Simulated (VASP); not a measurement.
Wanted: the native input for a VASP 6.6.1 run.

| Quantity | Value |
| --- | --- |
| Task | relaxation of shape and atoms at fixed volume |
| Functional | PBE |
| Potentials or basis | VASP PAW PBE potentials, release 64 (Hf_pv, Ti_sv, N) |
| Cutoff | 600 eV |
| k mesh | 12 × 12 × 6 |
| Occupations | gaussian, width 0.1 eV |
| Spin | no spin polarisation |
| Dipole correction | no |
| Further INCAR settings | ALGO = Normal; EDIFF = 1e-07; IBRION = 2; EDIFFG = -0.01; NSW = 50; ISIF = 4 |

The structure of Hf2TiN3 lies in POSCAR:

```
Hf2TiN3
1.0
    3.2672335175      0.0000000000      0.0000000000
   -1.6336167587      2.8295072263      0.0000000000
    0.0000000000      0.0000000000      7.9160066252
Hf Ti N
2 1 3
Direct
    0.3333333333      0.6666666667      0.6762439972
    0.6666666667      0.3333333333      0.3237560028
    0.0000000000      0.0000000000      0.0000000000
    0.6666666667      0.3333333333      0.8396792944
    0.0000000000      0.0000000000      0.5000000000
    0.3333333333      0.6666666667      0.1603207056
```

One way to write it, as run:

INCAR

```
SYSTEM = Hf2TiN3
PREC     = Accurate       ! precision mode
ENCUT    = 600            ! plane-wave cutoff, eV
EDIFF    = 1E-7           ! SCF threshold, eV
ISMEAR   = 0              ! smearing method
SIGMA    = 0.1            ! smearing width, eV
LREAL    = .False.        ! projectors in reciprocal space
LASPH    = .True.         ! aspherical terms in the spheres
NELM     = 100            ! most SCF steps
ALGO     = Normal         ! electronic algorithm
ISIF     = 4              ! what is computed and relaxed
LWAVE    = .False.        ! write WAVECAR
LCHARG   = .False.        ! write CHGCAR
GGA      = PE             ! functional
IBRION   = 2              ! ionic algorithm
NSW      = 50             ! ionic steps
EDIFFG   = -0.01          ! ionic threshold
```

KPOINTS

```
regular mesh
0
Gamma
  12 12 6
  0 0 0
```

Potentials or basis: VASP PAW PBE potentials, release 64 (Hf_pv, Ti_sv, N).

Launch:

```bash
$ cat potpaw_PBE.64/Hf_pv/POTCAR potpaw_PBE.64/Ti_sv/POTCAR potpaw_PBE.64/N/POTCAR > POTCAR
$ mpirun -np 1 vasp_std > vasp.out
```

It gave:

The energy gained by relaxing is 1.3 meV/atom. The ionic steps are 5. The pressure after relaxing is -21.0 GPa and the largest force after relaxing is 0.008 eV/Å. The band gap on the k mesh is zero (an odd number of electrons rules out a gap without spin polarisation).

Caveat: spin-orbit coupling is left out, which moves the levels of the heavy elements; an odd number of electrons without spin polarisation forces a metal; a magnetic or distorted state may lie lower.

Run time: 17 min on 1 thread of Intel Xeon 8259CL, on a shared host, peak memory 0.41 GiB.
